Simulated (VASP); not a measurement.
# Cr (Cmcm) in VASP: further runs

Cr is run at these levels: LDA; tasks: single point.

Everything below comes from runs of VASP 6.6.1. Logs are shortened: lines on timing, memory, paths and dates and some standing lists are left out, and cuts for length are marked.

### Step 1. The cell of the first run

Symmetry: Cmcm, No. 63, orthorhombic system. Conventional cell: a = 2.294 Å, b = 4.934 Å, c = 4.064 Å, α = 90.00°, β = 90.00°, γ = 90.00°. Cr (site symmetry m2m) has 12 Cr at 2.29 to 2.72 Å within 3.0 Å.

### Step 2. Single point, LDA, collinear spin, ferromagnetic start

INCAR

```
PREC     = Accurate       # precision mode
ENCUT    = 500            # plane-wave cutoff, eV
EDIFF    = 1E-6           # SCF threshold, eV
ISMEAR   = 1              # smearing method
SIGMA    = 0.01           # smearing width, eV
LREAL    = F              # projectors in reciprocal space
LASPH    = T              # aspherical terms in the spheres
NELM     = 200            # most SCF steps
ALGO     = Normal         # electronic algorithm
ISIF     = 2              # what is computed and relaxed
LWAVE    = F              # write WAVECAR
LCHARG   = F              # write CHGCAR
ISPIN    = 2              # spin polarisation
MAGMOM   = 3.22 3.22      # initial moments
LORBIT   = 11             # projections on sites
NUPDOWN  = 7.2            # fixed moment
LMAXMIX  = 4              # l up to which the mixer works
NBANDS   = 23             # bands
GGA_COMPAT= F
```

KPOINTS

```
Automatic mesh
0
Gamma
  6 6 3
  0.5 0.5 0
```

POSCAR

```
Cr
1.0
    1.1470510000     -2.4670250000      0.0000000000
    1.1470510000      2.4670250000      0.0000000000
    0.0000000000      0.0000000000      4.0643110000
Cr
2
Direct
    0.1294670000      0.8705330000      0.7500000000
    0.8705330000      0.1294670000      0.2500000000
```

Potentials or basis: VASP PAW LDA potentials, release 64 (Cr_pv).

On the command line:

```sh
> cat potpaw_LDA.64/Cr_pv/POTCAR > POTCAR
> mpirun -np 1 vasp_std > vasp.out
```

OUTCAR:

```text
PREC = Accurate
   ENCUT = 500
   EDIFF = 1E-6
   ISMEAR = 1
   LREAL = F
   LASPH = T
   NELM = 200
   ISIF = 2
   ISPIN = 2
   LORBIT = 11
   NUPDOWN = 7.2

 ion  position               nearest neighbor table
   1  0.129  0.871  0.750-   2 2.40   2 2.40   2 2.62   2 2.62   2 2.62   2 2.62
   2  0.871  0.129  0.250-   1 2.40   1 2.40   1 2.62   1 2.62   1 2.62   1 2.62

  LATTYP: Found a base centered orthorhombic cell.
 ALAT       =     2.2941020000
 B/A-ratio  =     2.1507544128
 C/A-ratio  =     1.7716348270

  Lattice vectors:

 A1 = (   1.1470510000,  -2.4670250000,   0.0000000000)
 A2 = (   1.1470510000,   2.4670250000,   0.0000000000)
 A3 = (   0.0000000000,   0.0000000000,   4.0643110000)

Analysis of symmetry for initial positions (statically):
=====================================================================
 Subroutine PRICEL returns:
 Original cell was already a primitive cell.

 Routine SETGRP: Setting up the symmetry group for a
 base centered orthorhombic supercell.

 Subroutine GETGRP returns: Found  8 space group operations
 (whereof  4 operations were pure point group operations)
 out of a pool of  8 trial point group operations.

The static configuration has the point symmetry C_2h.
 The point group associated with its full space group is D_2h.

Analysis of symmetry for dynamics (positions and initial velocities):
=====================================================================
 Subroutine PRICEL returns:
 Original cell was already a primitive cell.

 Routine SETGRP: Setting up the symmetry group for a
 base centered orthorhombic supercell.

 Subroutine GETGRP returns: Found  8 space group operations
 (whereof  4 operations were pure point group operations)
 out of a pool of  8 trial point group operations.

The dynamic configuration has the point symmetry C_2h.
 The point group associated with its full space group is D_2h.

Analysis of structural, dynamic, and magnetic symmetry:
=====================================================================
 Subroutine PRICEL returns:
 Original cell was already a primitive cell.

 Routine SETGRP: Setting up the symmetry group for a
 base centered orthorhombic supercell.

 Subroutine GETGRP returns: Found  8 space group operations
 (whereof  4 operations were pure point group operations)
 out of a pool of  8 trial point group operations.

The overall configuration has the point symmetry C_2h.
 The point group associated with its full space group is D_2h.

 Subroutine INISYM returns: Found  8 space group operations
 (whereof  4 operations are pure point group operations),
 and found     1 'primitive' translations

----------------------------------------------------------------------------------------

                                     Primitive cell

  volume of cell :      23.0024

  direct lattice vectors                    reciprocal lattice vectors
     1.147051000 -2.467025000  0.000000000     0.435900409 -0.202673260  0.000000000
     1.147051000  2.467025000  0.000000000     0.435900409  0.202673260  0.000000000
     0.000000000  0.000000000  4.064311000     0.000000000  0.000000000  0.246044163

  length of vectors
     2.720650354  2.720650354  4.064311000     0.480713654  0.480713654  0.246044163

  position of ions in fractional coordinates (direct lattice)
     0.129467000  0.870533000  0.750000000
     0.870533000  0.129467000  0.250000000

  ion indices of the primitive-cell ions
   primitive index   ion index
                 1           1
                 2           2

----------------------------------------------------------------------------------------

 KPOINTS: Automatic mesh

Automatic generation of k-mesh.
 Grid dimensions read from file:
 generate k-points for:    6    6    3

 Generating k-lattice:

  Cartesian coordinates                     Fractional coordinates (reciprocal lattice)
     0.072650068 -0.033778877  0.000000000     0.166666667  0.000000000  0.000000000
     0.072650068  0.033778877  0.000000000     0.000000000  0.166666667  0.000000000
     0.000000000  0.000000000  0.082014721     0.000000000  0.000000000  0.333333333

  Length of vectors
     0.080118942  0.080118942  0.082014721

  Shift w.r.t. Gamma in fractional coordinates (k-lattice)
     0.500000000  0.500000000  0.000000000

 Subroutine IBZKPT returns following result:
 ===========================================

 Found     24 irreducible k-points:

 Following reciprocal coordinates:
            Coordinates               Weight
  0.083333  0.083333  0.000000      2.000000
  0.250000  0.083333  0.000000      4.000000
  0.416667  0.083333  0.000000      4.000000
 -0.416667  0.083333  0.000000      4.000000
 -0.250000  0.083333  0.000000      4.000000
 -0.083333  0.083333  0.000000      2.000000
[... 16 lines left out ...]
  0.416667  0.416667  0.333333      4.000000
 -0.416667  0.416667  0.333333      4.000000
   k-points           NKPTS =     24   k-points in BZ     NKDIM =     24   number of bands    NBANDS=     23
   number of dos      NEDOS =    301   number of ions     NIONS =      2
   total plane-waves  NPLWV =  12000
   dimension x,y,z NGX =    20 NGY =   20 NGZ =   30
   dimension x,y,z NGXF=    40 NGYF=   40 NGZF=   60
   ions per type =               2
   NGX,Y,Z   is equivalent  to a cutoff of  12.22, 12.22, 12.27 a.u.
   NGXF,Y,Z  is equivalent  to a cutoff of  24.44, 24.44, 24.54 a.u.
 SYSTEM =  unknown system
   PREC   = accura    normal or accurate (medium, high low for compatibility)
   ISTART =      0    job   : 0-new  1-cont  2-samecut
   ICHARG =      2    charge: 1-file 2-atom 10-const
   ISPIN  =      2    spin polarized calculation?
   LNONCOLLINEAR =      F non collinear calculations
   LSORBIT =      F    spin-orbit coupling
   LASPH  =      T    aspherical Exc in radial PAW
   ENCUT  =  500.0 eV  36.75 Ry    6.06 a.u.   4.96  4.96  7.41*2*pi/ulx,y,z
   NELM   =    200;   NELMIN=  2; NELMDL= -5     # of ELM steps
   EDIFF  = 0.1E-05   stopping-criterion for ELM
   LREAL  =      F    real-space projection
   EDIFFG = 0.1E-04   stopping-criterion for IOM
   NSW    =      0    number of steps for IOM
   IBRION =     -1    ionic relax: 0-MD 1-quasi-New 2-CG
   NFREE  =      0    steps in history (QN), initial steepest desc. (CG)
   ISIF   =      2    stress and relaxation
   ISYM   =      2    0-nonsym 1-usesym 2-fastsym
   POTIM  = 0.5000    time-step for ionic-motion
   TEBEG  =    0.0;   TEEND  =   0.0 temperature during run
   PSTRESS=    0.0 pullay stress
   NELECT =      24.0000    total number of electrons
   NUPDOWN=       7.2000    fix difference up-down
   EMIN   =  10.00;   EMAX   =-10.00  energy-range for DOS
   EFERMI =   0.00;   METHOD = LEGACY
   ISMEAR =     1;   SIGMA  =   0.01  broadening in eV -4-tet -1-fermi 0-gaus
   EFERMI_NEDOS =   21; number of points for ismear=-14 and -15
   IALGO  =     38    algorithm
   IMIX   =      4    mixing-type and parameters
     AMIX     =   0.40;   BMIX     =  1.00
     AMIX_MAG =   1.60;   BMIX_MAG =  1.00
  volume/ion in A,a.u.               =      11.50        77.61
  Fermi-wavevector in a.u.,A,eV,Ry     =   1.660431  3.137760 37.511687  2.757031
  Thomas-Fermi vector in A             =   2.747668
   LORBIT       =     11    0 simple, 1 ext, 2 COOP (PROOUT), +10 PAW based schemes
   GGA     = CA    functional components
   LHFCALC =     F    Hartree Fock is set to
   AEXX    =    0.0000 exact exchange contribution
   IVDW    =     0    specifies the selected vdW correction
   LEPSILON=     F    determine dielectric tensor
   LRPA    =     F    only Hartree local field effects (RPA)
 spin polarized calculation
 Methfessel and Paxton  Order N= 1 SIGMA  =   0.01
  energy-cutoff  :      500.00
  volume of cell :       23.00
 maximum number of plane-waves:       595
   NGX =  9   NGY =  9   NGZ = 15

 number of electron      23.9999987 magnetization       7.2000048

 Free energy of the ion-electron system (eV)
  ---------------------------------------------------
  ext. energy  EPLUGINS =         0.00000000
  ---------------------------------------------------
  free energy    TOTEN  =       -15.51062522 eV

  energy without entropy =      -15.51047716  energy(sigma->0) =      -15.51057587

 E-fermi :  10.0905     XC(G=0): -13.8065

 val. band max:       12.7404712167   @ k =   0.4167   0.2500   0.3333
 cond. band min:      10.1162196532   @ k =  -0.4167   0.4167   0.0000
 fundamental gap:     -2.6242515635
 Fermi energy:        12.7449952677

 spin component 1

 k-point     1 :       0.0833    0.0833    0.0000
  band No.  band energies     occupation
      1     -32.3237      1.00000
      2     -31.6604      1.00000
      3     -31.5412      1.00000
      4     -31.5359      1.00000
      5     -31.3853      1.00000
      6     -31.3546      1.00000
[... 15 lines left out ...]
     22      27.7700      0.00000
     23      30.5008      0.00000
[... 574 lines left out ...]
  band No.  band energies     occupation
      1     -32.2454      1.00000
      2     -32.1745      1.00000
      3     -31.6160      1.00000
      4     -31.5183      1.00000
      5     -31.3046      1.00000
      6     -31.2287      1.00000
[... 15 lines left out ...]
     22      21.1873      0.00000
     23      25.7609      0.00000
 Fermi energy:        10.0905022346

 spin component 2

 k-point     1 :       0.0833    0.0833    0.0000
  band No.  band energies     occupation
      1     -29.4507      1.00000
      2     -28.7357      1.00000
      3     -28.6143      1.00000
      4     -28.6094      1.00000
      5     -28.4468      1.00000
      6     -28.4272      1.00000
[... 15 lines left out ...]
     22      29.5490      0.00000
     23      32.3742      0.00000
[... 575 lines left out ...]
      1     -29.3671      1.00000
      2     -29.2923      1.00000
      3     -28.6995      1.00000
      4     -28.5968      1.00000
      5     -28.3713      1.00000
      6     -28.2907      1.00000
[... 15 lines left out ...]
     22      23.5047      0.00000
     23      27.5911      0.00000

------------------------ aborting loop because EDIFF is reached ----------------------------------------

  FORCE on cell =-STRESS in cart. coord.  units (eV):
  Direction    XX          YY          ZZ          XY          YZ          ZX
  --------------------------------------------------------------------------------------
  -------------------------------------------------------------------------------------
  Total       14.8369175      6.5932971      8.9227868      0.0000000      0.0000000      0.0000000
  in kB     1033.4299799    459.2403338    621.4953639      0.0000000      0.0000000      0.0000000
  external PRESSURE =     704.7218925 kB  Pullay stress =       0.0000000 kB

 VOLUME and BASIS-vectors are now :
 -----------------------------------------------------------------------------
  energy-cutoff  :      500.00
  volume of cell :       23.00
      direct lattice vectors                 reciprocal lattice vectors
     1.147051000 -2.467025000  0.000000000     0.435900409 -0.202673260  0.000000000
     1.147051000  2.467025000  0.000000000     0.435900409  0.202673260  0.000000000
     0.000000000  0.000000000  4.064311000     0.000000000  0.000000000  0.246044163

 POSITION                                       TOTAL-FORCE (eV/Angst)
 -----------------------------------------------------------------------------------
      1.14705      1.82823      3.04823         0.000000     -0.724960     -0.000000
      1.14705     -1.82823      1.01608         0.000000      0.724960      0.000000
 -----------------------------------------------------------------------------------
    total drift:                                0.000000     -0.000000     -0.000000

  FREE ENERGIE OF THE ION-ELECTRON SYSTEM (eV)
  ---------------------------------------------------
  free  energy   TOTEN  =       -15.5106252210 eV

  energy  without entropy=      -15.5104771552  energy(sigma->0) =      -15.51057587

 total charge

# of ion       s       p       d       tot
------------------------------------------
    1        0.432   6.356   4.381  11.169
    2        0.432   6.356   4.381  11.169
--------------------------------------------------
tot          0.863  12.713   8.762  22.338

 magnetization (x)

# of ion       s       p       d       tot
------------------------------------------
    1        0.030   0.182   3.146   3.359
    2        0.030   0.182   3.146   3.359
--------------------------------------------------
tot          0.061   0.365   6.293   6.718
```

Run time: 22 s. Hardware: 1 thread of Intel Xeon (Emerald Rapids), shared host; peak memory 0.13 GiB.

What came out:

- Free energy: -15.5106 eV
- Pressure: 70.5 GPa
- Largest force: 0.725 eV/Å
- Net moment: 7.20 μB per cell
- Site moments: Cr +3.36 μB
- Valence electrons inside the program's atomic spheres: Cr 11.17

Forces in eV/Å, atoms in the order of the input:
```
Cr   0.000 -0.725  0.000
Cr   0.000  0.725  0.000
```

Caveat: the k points lie up to 0.52 Å⁻¹ apart; the total moment is fixed, so each spin has its own Fermi level and the state may be an excited one.

### Step 3. Single point, LDA, collinear spin, ferromagnetic start

INCAR

```
SYSTEM = Cr
PREC = Accurate
ENCUT = 500
EDIFF = 1E-6
ISMEAR = 1
SIGMA = 0.01
LREAL = .FALSE.
LASPH = .TRUE.
NELM = 200
ALGO = Normal
ISIF = 2
LWAVE = .FALSE.
LCHARG = .TRUE.
ISPIN = 2
MAGMOM = 1.66 1.66
LORBIT = 11
NUPDOWN = 3.6
LMAXMIX = 4
LELF = .TRUE.
LVHAR = .TRUE.
NBANDS = 23
GGA_COMPAT = .FALSE.
```

KPOINTS is that of step 2.

POSCAR is that of step 2.

Potentials or basis: VASP PAW LDA potentials, release 64 (Cr_pv).

On the command line:

```sh
> cat potpaw_LDA.64/Cr_pv/POTCAR > POTCAR
> mpirun -np 1 vasp_std > vasp.out
```

OUTCAR:

```text
SYSTEM = Cr
   PREC = Accurate
   ENCUT = 500
   EDIFF = 1E-6
   ISMEAR = 1
   LREAL = .FALSE.
   LASPH = .TRUE.
   NELM = 200
   ISIF = 2
   ISPIN = 2
   LORBIT = 11
   NUPDOWN = 3.6

 ion  position               nearest neighbor table
   1  0.129  0.871  0.750-   2 2.40   2 2.40   2 2.62   2 2.62   2 2.62   2 2.62
   2  0.871  0.129  0.250-   1 2.40   1 2.40   1 2.62   1 2.62   1 2.62   1 2.62

  LATTYP: Found a base centered orthorhombic cell.
 ALAT       =     2.2941020000
 B/A-ratio  =     2.1507544128
 C/A-ratio  =     1.7716348270

  Lattice vectors:

 A1 = (   1.1470510000,  -2.4670250000,   0.0000000000)
 A2 = (   1.1470510000,   2.4670250000,   0.0000000000)
[... 1463 lines left out ...]
 -----------------------------------------------------------------------------
  energy-cutoff  :      500.00
  volume of cell :       23.00
      direct lattice vectors                 reciprocal lattice vectors
     1.147051000 -2.467025000  0.000000000     0.435900409 -0.202673260  0.000000000
     1.147051000  2.467025000  0.000000000     0.435900409  0.202673260  0.000000000
     0.000000000  0.000000000  4.064311000     0.000000000  0.000000000  0.246044163

 POSITION                                       TOTAL-FORCE (eV/Angst)
 -----------------------------------------------------------------------------------
      1.14705      1.82823      3.04823         0.000000     -0.367615      0.000000
      1.14705     -1.82823      1.01608         0.000000      0.367615     -0.000000
 -----------------------------------------------------------------------------------
    total drift:                                0.000000     -0.000000     -0.000000

  FREE ENERGIE OF THE ION-ELECTRON SYSTEM (eV)
  ---------------------------------------------------
  free  energy   TOTEN  =       -19.2286103732 eV

  energy  without entropy=      -19.2285771914  energy(sigma->0) =      -19.22859931

 total charge

# of ion       s       p       d       tot
------------------------------------------
    1        0.430   6.368   4.329  11.127
    2        0.430   6.368   4.329  11.127
--------------------------------------------------
tot          0.859  12.736   8.659  22.254

 magnetization (x)

# of ion       s       p       d       tot
------------------------------------------
    1        0.014   0.081   1.599   1.694
    2        0.014   0.081   1.599   1.694
--------------------------------------------------
tot          0.028   0.162   3.197   3.388
```

Wall time 21 s (1 thread of Intel Xeon 8481C, shared host); peak memory 0.14 GiB.

What came out:

| Property | Result |
| --- | --- |
| Free energy | -19.2286 eV |
| Pressure | 10.7 GPa |
| Largest force | 0.368 eV/Å |
| Net moment | 3.60 μB per cell |
| Site moments | Cr +1.69 μB |
| Valence electrons inside the program's atomic spheres | Cr 11.13 |

Forces on the atoms (eV/Å):
```
Cr   0.000 -0.368  0.000
Cr   0.000  0.368  0.000
```

Stress tensor (GPa, compression positive):
```
 30.56   0.00   0.00
  0.00 -11.13   0.00
  0.00   0.00  12.67
```

Caveat: the k points lie up to 0.52 Å⁻¹ apart; the total moment is fixed, so each spin has its own Fermi level and the state may be an excited one.
